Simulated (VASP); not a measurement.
# BN (P1) in VASP: further runs

The runs below take BN through single point, with HSE06, PBE0.

Program: VASP 6.6.1. These are calculated values, not measurements. Logs are shortened: lines on timing, memory, paths and dates and some standing lists are left out, and cuts for length are marked.

## (1) The cell of the first run

The typed cell holds 2 atoms: a = 2.508 Å, b = 2.508 Å, c = 3.274 Å, α = 101.11°, β = 101.11°, γ = 119.81°.

## (2) Single point, HSE06

Input file POSCAR:

```
BN
1.0
    2.5080410000      0.0000000000      0.0000000000
   -1.2467106309      2.1762312056      0.0000000000
   -0.6306654168     -1.0881160036      3.0225402544
B N
1 1
Direct
    0.9796430000      0.9834990000      0.0018060000
    0.6685060000      0.3323850000      0.9849990000
```

Input file INCAR.step1:

```
PREC     = Accurate       # precision mode
ENCUT    = 520            # plane-wave cutoff, eV
EDIFF    = 1E-5           # SCF threshold, eV
ISMEAR   = 0              # smearing method
SIGMA    = 0.01           # smearing width, eV
LREAL    = False          # projectors in reciprocal space
LASPH    = True           # aspherical terms in the spheres
NELM     = 120            # most SCF steps
ALGO     = Normal         # electronic algorithm
ISIF     = 2              # what is computed and relaxed
LWAVE    = True           # write WAVECAR
LCHARG   = False          # write CHGCAR
GGA      = PE             # functional
NBANDS   = 11             # bands
GGA_COMPAT= False
```

Input file INCAR.step2:

```
PREC     = Accurate       # precision mode
ENCUT    = 520            # plane-wave cutoff, eV
EDIFF    = 1E-6           # SCF threshold, eV
ISMEAR   = 0              # smearing method
SIGMA    = 0.01           # smearing width, eV
LREAL    = False          # projectors in reciprocal space
LASPH    = True           # aspherical terms in the spheres
NELM     = 120            # most SCF steps
ALGO     = Normal         # electronic algorithm
ISIF     = 2              # what is computed and relaxed
LWAVE    = False          # write WAVECAR
LCHARG   = False          # write CHGCAR
GGA      = PE             # functional
LHFCALC  = True           # exact exchange
HFSCREEN = 0.2079         # screening, 1/A
PRECFOCK = Normal       
ISTART   = 1            
NBANDS   = 11             # bands
GGA_COMPAT= False
```

Input file KPOINTS:

```
regular mesh
0
Gamma
  6 6 4
```

Potentials or basis: VASP PAW PBE potentials, release 64 (B, N).

On the command line:

```console
cat potpaw_PBE.64/B/POTCAR potpaw_PBE.64/N/POTCAR > POTCAR
cp INCAR.step1 INCAR
mpirun -np 1 vasp_std > vasp.out
cp INCAR.step2 INCAR
mpirun -np 1 vasp_std > vasp.out
```

OUTCAR:

```text
PREC = Accurate
   ENCUT = 520
   EDIFF = 1E-6
   ISMEAR = 0
   LREAL = False
   LASPH = True
   NELM = 120
   ISIF = 2
   GGA = PE
   LHFCALC = True
   HFSCREEN = 0.2079
   PRECFOCK = Normal
   ISTART = 1

 ion  position               nearest neighbor table
   1  0.980  0.983  0.002-   2 1.40   2 1.43   2 1.52
   2  0.669  0.332  0.985-   1 1.40   1 1.43   1 1.52

  LATTYP: Found a face centered orthorhombic cell.
 ALAT       =     2.5153402474
 B/A-ratio  =     1.7253459197
 C/A-ratio  =     2.4032854064

  Lattice vectors:

 A1 = (  -1.8773760477,   1.0881152020,   3.0225402544)
 A2 = (   0.6306649523,   1.0881152020,   3.0225402544)
 A3 = (  -1.2467106309,   2.1762312056,   0.0000000000)

Analysis of symmetry for initial positions (statically):
=====================================================================
 Subroutine PRICEL returns:
 Original cell was already a primitive cell.

 Routine SETGRP: Setting up the symmetry group for a
 face centered orthorhombic supercell.

 Subroutine GETGRP returns: Found  1 space group operations
 (whereof  1 operations were pure point group operations)
 out of a pool of  8 trial point group operations.

The static configuration has the point symmetry C_1 .

Analysis of symmetry for dynamics (positions and initial velocities):
=====================================================================
 Subroutine PRICEL returns:
 Original cell was already a primitive cell.

 Routine SETGRP: Setting up the symmetry group for a
 face centered orthorhombic supercell.

 Subroutine GETGRP returns: Found  1 space group operations
 (whereof  1 operations were pure point group operations)
 out of a pool of  8 trial point group operations.

The dynamic configuration has the point symmetry C_1 .

 Subroutine INISYM returns: Found  1 space group operations
 (whereof  1 operations are pure point group operations),
 and found     1 'primitive' translations

----------------------------------------------------------------------------------------

                                     Primitive cell

  volume of cell :      16.4973

  direct lattice vectors                    reciprocal lattice vectors
     2.508041000  0.000000000  0.000000000     0.398717565  0.228415724  0.165423830
    -1.246710631  2.176231206  0.000000000     0.000000000  0.459509999  0.165423830
    -0.630665417 -1.088116004  3.022540254     0.000000000  0.000000000  0.330847537

  length of vectors
     2.508041000  2.508041000  3.273757000     0.488379446  0.488379446  0.330847537

  position of ions in fractional coordinates (direct lattice)
     0.979643000  0.983499000  0.001806000
     0.668506000  0.332385000  0.984999000

  ion indices of the primitive-cell ions
   primitive index   ion index
                 1           1
                 2           2

----------------------------------------------------------------------------------------

 KPOINTS: regular mesh

Automatic generation of k-mesh.
 Grid dimensions read from file:
 generate k-points for:    6    6    4

 Generating k-lattice:

  Cartesian coordinates                     Fractional coordinates (reciprocal lattice)
     0.066452927  0.038069287  0.027570638     0.166666667 -0.000000000  0.000000000
     0.000000000  0.076585000  0.027570638     0.000000000  0.166666667  0.000000000
     0.000000000  0.000000000  0.082711884     0.000000000  0.000000000  0.250000000

  Length of vectors
     0.081396574  0.081396574  0.082711884

  Shift w.r.t. Gamma in fractional coordinates (k-lattice)
     0.000000000  0.000000000  0.000000000

 -----------------------------------------------------------------------------
|                                                                             |
|           W    W    AA    RRRRR   N    N  II  N    N   GGGG   !!!           |
|           W    W   A  A   R    R  NN   N  II  NN   N  G    G  !!!           |
|           W    W  A    A  R    R  N N  N  II  N N  N  G       !!!           |
|           W WW W  AAAAAA  RRRRR   N  N N  II  N  N N  G  GGG   !            |
|           WW  WW  A    A  R   R   N   NN  II  N   NN  G    G                |
|           W    W  A    A  R    R  N    N  II  N    N   GGGG   !!!           |
|                                                                             |
|     Your reciprocal lattice and k-lattice belong to different lattice       |
|     classes:                                                                |
|                                                                             |
|        The reciprocal lattice is body-centered orthorhombic,                |
|        whereas your k-lattice is base-centered monoclinic.                  |
|                                                                             |
|     Results are often still useful ...                                      |
|                                                                             |
 -----------------------------------------------------------------------------

 WARNING: IBZKPT: internal override: KBLOWUP is changed to .FALSE.
      ... skipping the blow-up phase ...

 Subroutine IBZKPT returns following result:
 ===========================================

 Found     76 irreducible k-points:

 Following reciprocal coordinates:
            Coordinates               Weight
  0.000000  0.000000  0.000000      1.000000
  0.166667  0.000000  0.000000      2.000000
  0.333333  0.000000 -0.000000      2.000000
  0.500000  0.000000 -0.000000      1.000000
  0.000000  0.166667  0.000000      2.000000
  0.166667  0.166667  0.000000      2.000000
[... 16 lines left out ...]
  0.333333  0.000000  0.250000      2.000000
  0.500000  0.000000  0.250000      2.000000
 [... further k-points ...]
   k-points           NKPTS =     76   k-points in BZ     NKDIM =    144   number of bands    NBANDS=     11
   number of dos      NEDOS =    301   number of ions     NIONS =      2
   total plane-waves  NPLWV =   9600
   dimension x,y,z NGX =    20 NGY =   20 NGZ =   24
   dimension x,y,z NGXF=    40 NGYF=   40 NGZF=   48
   ions per type =               1   1
   NGX,Y,Z   is equivalent  to a cutoff of  13.26, 13.26, 12.19 a.u.
   NGXF,Y,Z  is equivalent  to a cutoff of  26.51, 26.51, 24.38 a.u.
 SYSTEM =  unknown system
   PREC   = accura    normal or accurate (medium, high low for compatibility)
   ISTART =      1    job   : 0-new  1-cont  2-samecut
   ICHARG =      0    charge: 1-file 2-atom 10-const
   ISPIN  =      1    spin polarized calculation?
   LNONCOLLINEAR =      F non collinear calculations
   LSORBIT =      F    spin-orbit coupling
   LASPH  =      T    aspherical Exc in radial PAW
   ENCUT  =  520.0 eV  38.22 Ry    6.18 a.u.   4.66  4.66  6.09*2*pi/ulx,y,z
   NELM   =    120;   NELMIN=  2; NELMDL=  0     # of ELM steps
   EDIFF  = 0.1E-05   stopping-criterion for ELM
   LREAL  =      F    real-space projection
   EDIFFG = 0.1E-04   stopping-criterion for IOM
   NSW    =      0    number of steps for IOM
   IBRION =     -1    ionic relax: 0-MD 1-quasi-New 2-CG
   NFREE  =      0    steps in history (QN), initial steepest desc. (CG)
   ISIF   =      2    stress and relaxation
   ISYM   =      3    0-nonsym 1-usesym 2-fastsym
   POTIM  = 0.5000    time-step for ionic-motion
   TEBEG  =    0.0;   TEEND  =   0.0 temperature during run
   PSTRESS=    0.0 pullay stress
   NELECT =       8.0000    total number of electrons
   NUPDOWN=      -1.0000    fix difference up-down
   EMIN   =  10.00;   EMAX   =-10.00  energy-range for DOS
   EFERMI =   0.00;   METHOD = LEGACY
   ISMEAR =     0;   SIGMA  =   0.01  broadening in eV -4-tet -1-fermi 0-gaus
   EFERMI_NEDOS =   21; number of points for ismear=-14 and -15
   IALGO  =     38    algorithm
   IMIX   =      1    mixing-type and parameters
     AMIX     =   0.40;   BMIX     =  1.00
     AMIX_MAG =   1.60;   BMIX_MAG =  1.00
  volume/ion in A,a.u.               =       8.25        55.66
  Fermi-wavevector in a.u.,A,eV,Ry     =   1.286177  2.430523 22.507472  1.654253
  Thomas-Fermi vector in A             =   2.418268
   LORBIT       =      0    0 simple, 1 ext, 2 COOP (PROOUT), +10 PAW based schemes
   GGA     = PE    functional components
   LHFCALC =     T    Hartree Fock is set to
   PRECFOCK=normal    Normal, Fast or Accurate (Low or Medium for compatibility)
   ENCUT4O =  -1.0   cutoff for four orbital integrals eV
   NKREDX  =     1    reduce k-point grid by
   NKREDY  =     1    reduce k-point grid by
   NKREDZ  =     1    reduce k-point grid by
   AEXX    =    0.2500 exact exchange contribution
   HFSCREEN=    0.2079 screening length (either q_TF or 0.3 A-1)
   HFSCREENC=   0.2079 screening length for correlation (either q_TF or 0.3 A-1)
   ENCUTFOCK=  -1.0 apply spherical cutoff to Coloumb kernel
   IVDW    =     0    specifies the selected vdW correction
   LEPSILON=     F    determine dielectric tensor
   LRPA    =     F    only Hartree local field effects (RPA)
 non-spin polarized calculation
 Gauss-broadening in eV      SIGMA  =   0.01
  energy-cutoff  :      520.00
  volume of cell :       16.50
 maximum number of plane-waves:       460
 NGX is ok and might be reduce to    20

 number of electron       8.0000000 magnetization

 Free energy of the ion-electron system (eV)
  ---------------------------------------------------
  ext. energy  EPLUGINS =         0.00000000
  ---------------------------------------------------
  free energy    TOTEN  =       -20.21551753 eV

  energy without entropy =      -20.21551753  energy(sigma->0) =      -20.21551753

 E-fermi :   2.6416     XC(G=0):  -8.8097

 val. band max:        2.4726045512   @ k =   0.5000   0.5000   0.0000
 cond. band min:       6.6342272860   @ k =   0.5000   0.5000   0.5000
 fundamental gap:      4.1616227349
 Fermi energy:         2.6416486811

 k-point     1 :       0.0000    0.0000    0.0000
  band No.  band energies     occupation
      1     -17.4847      2.00000
      2      -1.5388      2.00000
      3      -0.1769      2.00000
      4       1.5935      2.00000
      5       9.3204      0.00000
      6      14.5212      0.00000
      7      16.6582      0.00000
      8      17.7337      0.00000
      9      19.3103      0.00000
     10      29.7136      0.00000
     11      31.5345      0.00000

 k-point     2 :       0.1667    0.0000    0.0000
  band No.  band energies     occupation
      1     -16.8542      2.00000
      2      -1.2373      2.00000
      3      -1.0576      2.00000
      4      -0.6681      2.00000
      5      10.6638      0.00000
      6      14.7270      0.00000
      7      15.7888      0.00000
      8      18.8238      0.00000
      9      20.6954      0.00000
     10      26.3715      0.00000
     11      30.3860      0.00000
[... 295 lines left out ...]
 k-point    24 :       0.5000    0.0000    0.2500
  band No.  band energies     occupation
      1     -13.8019      2.00000
      2      -7.3453      2.00000
      3      -2.7623      2.00000
      4       0.7551      2.00000
      5       9.3448      0.00000
      6      13.3317      0.00000
      7      17.5656      0.00000
      8      20.9915      0.00000
      9      26.0979      0.00000
     10      26.6993      0.00000
     11      28.0243      0.00000

 [... further k-points ...]

------------------------ aborting loop because EDIFF is reached ----------------------------------------

  FORCE on cell =-STRESS in cart. coord.  units (eV):
  Direction    XX          YY          ZZ          XY          YZ          ZX
  --------------------------------------------------------------------------------------
  -------------------------------------------------------------------------------------
  Total       -1.0347543      0.1465834      0.7700959     -0.4907827      0.1219308      0.0585138
  in kB     -100.4930546     14.2358526     74.7900210    -47.6637335     11.8416501      5.6827349
  external PRESSURE =      -3.8223937 kB  Pullay stress =       0.0000000 kB

 VOLUME and BASIS-vectors are now :
 -----------------------------------------------------------------------------
  energy-cutoff  :      520.00
  volume of cell :       16.50
      direct lattice vectors                 reciprocal lattice vectors
     2.508041000  0.000000000  0.000000000     0.398717565  0.228415724  0.165423830
    -1.246710631  2.176231206  0.000000000     0.000000000  0.459509999  0.165423830
    -0.630665417 -1.088116004  3.022540254     0.000000000  0.000000000  0.330847537

 POSITION                                       TOTAL-FORCE (eV/Angst)
 -----------------------------------------------------------------------------------
      1.22971      2.13836      0.00546         1.710246      2.134311     -0.644814
      0.64105     -0.34845      2.97720        -1.710246     -2.134311      0.644814
 -----------------------------------------------------------------------------------
    total drift:                               -0.000115      0.000019     -0.000096

  FREE ENERGIE OF THE ION-ELECTRON SYSTEM (eV)
  ---------------------------------------------------
  free  energy   TOTEN  =       -20.2155175344 eV

  energy  without entropy=      -20.2155175344  energy(sigma->0) =      -20.21551753
```

Wall time 7.2 min (1 thread of Oxide Virtual Turin-like, shared host); peak memory 0.2 GiB.

Results:

| Quantity | Value |
| --- | --- |
| Free energy | -20.2155 eV |
| Pressure | -0.4 GPa |
| Largest force | 2.810 eV/Å |
| Band gap on the k mesh | 4.16 eV (least direct gap 5.89 eV) |

Forces in eV/Å, atoms in the order of the input:
```
B    1.710  2.134 -0.645
N   -1.710 -2.134  0.645
```

Levels at points of the mesh, in eV from the valence-band top:
| k point | band 1 | band 2 | band 3 | band 4 | band 5 | band 6 | band 7 | band 8 |
| --- | --- | --- | --- | --- | --- | --- | --- | --- |
| (0.00, 0.00, 0.00) | -19.96 | -4.01 | -2.65 | -0.88 | 6.85 | 12.05 | 14.19 | 15.26 |
| (0.50, 0.00, 0.00) | -16.27 | -9.84 | -5.24 | -1.58 | 6.38 | 11.17 | 15.45 | 19.14 |
| (0.00, 0.50, 0.00) | -16.43 | -10.15 | -4.42 | -1.01 | 5.21 | 11.29 | 15.75 | 19.13 |
| (0.50, 0.50, 0.00) | -16.53 | -10.33 | -4.58 | 0.00 | 7.91 | 10.69 | 14.13 | 16.23 |
| (0.00, 0.00, 0.50) | -19.35 | -7.52 | -2.67 | -0.93 | 11.74 | 12.79 | 14.16 | 14.41 |
| (0.50, 0.00, 0.50) | -16.27 | -9.85 | -5.23 | -1.47 | 6.04 | 11.20 | 15.74 | 19.32 |
| (0.00, 0.50, 0.50) | -16.43 | -10.14 | -4.42 | -1.10 | 5.43 | 11.23 | 15.59 | 19.00 |
| (0.50, 0.50, 0.50) | -16.17 | -9.76 | -4.74 | -2.24 | 4.16 | 10.79 | 17.44 | 22.08 |

Caveat: the k points lie up to 0.52 Å⁻¹ apart; the PAW data sets were made with another functional, which shifts forces and pressure a little. A k mesh can miss the band edges.

## (3) Single point, PBE0

POSCAR is that of step 2.

Input file INCAR.step1:

```
SYSTEM = BN
PREC = Accurate ; ENCUT = 520
EDIFF = 1E-5 ; ISMEAR = 0
SIGMA = 0.01 ; LREAL = .FALSE.
LASPH = .TRUE. ; NELM = 120
ALGO = Normal ; ISIF = 2
LWAVE = .TRUE. ; LCHARG = .FALSE.
GGA = PE ; NBANDS = 11
GGA_COMPAT = .FALSE.
```

Input file INCAR.step2:

```
SYSTEM = BN
PREC = Accurate ; ENCUT = 520
EDIFF = 1E-6 ; ISMEAR = 0
SIGMA = 0.01 ; LREAL = .FALSE.
LASPH = .TRUE. ; NELM = 120
ALGO = Normal ; ISIF = 2
LWAVE = .FALSE. ; LCHARG = .FALSE.
GGA = PE ; LHFCALC = .TRUE.
AEXX = 0.25 ; PRECFOCK = Normal
ISTART = 1 ; NBANDS = 11
GGA_COMPAT = .FALSE.
```

Input file KPOINTS:

```
regular mesh
0
G
  6 6 4
  0 0 0
```

Potentials or basis: VASP PAW PBE potentials, release 64 (B, N).

On the command line:

```console
cat potpaw_PBE.64/B/POTCAR potpaw_PBE.64/N/POTCAR > POTCAR
cp INCAR.step1 INCAR
mpirun -np 1 vasp_std > vasp.out
cp INCAR.step2 INCAR
mpirun -np 1 vasp_std > vasp.out
```

Run time: 6.3 min. Hardware: 1 thread of Oxide Virtual Turin-like, shared host; peak memory 0.1 GiB.

Results (log left out):

```yaml
Free_energy: -21.1813 eV
Pressure: -0.5 GPa
Largest_force: 2.811 eV/Å
Band_gap_on_the_k_mesh: 4.93 eV (least direct gap 6.67 eV)
```

Forces in eV/Å, atoms in the order of the input:
```
B    1.711  2.135 -0.645
N   -1.711 -2.135  0.645
```

Stress tensor (GPa, compression positive):
```
-10.11  -4.76   0.57
 -4.76   1.37   1.17
  0.57   1.17   7.14
```

Levels at points of the mesh, in eV from the valence-band top:
```
           k point  band 2  band 3  band 4  band 5  band 6  band 7
(0.00, 0.00, 0.00)   -4.02   -2.66   -0.88    7.60   12.84   14.98
(0.50, 0.00, 0.00)   -9.87   -5.25   -1.59    7.16   11.97   16.22
(0.00, 0.50, 0.00)  -10.17   -4.43   -1.01    5.99   12.09   16.52
(0.50, 0.50, 0.00)  -10.35   -4.60    0.00    8.72   11.49   14.89
(0.00, 0.00, 0.50)   -7.56   -2.68   -0.93   12.53   13.57   14.96
(0.50, 0.00, 0.50)   -9.88   -5.25   -1.48    6.82   12.00   16.51
(0.00, 0.50, 0.50)  -10.16   -4.43   -1.11    6.21   12.03   16.36
(0.50, 0.50, 0.50)   -9.78   -4.76   -2.25    4.93   11.59   18.21
```

Caveat: the k points lie up to 0.52 Å⁻¹ apart; the PAW data sets were made with another functional, which shifts forces and pressure a little. A k mesh can miss the band edges.
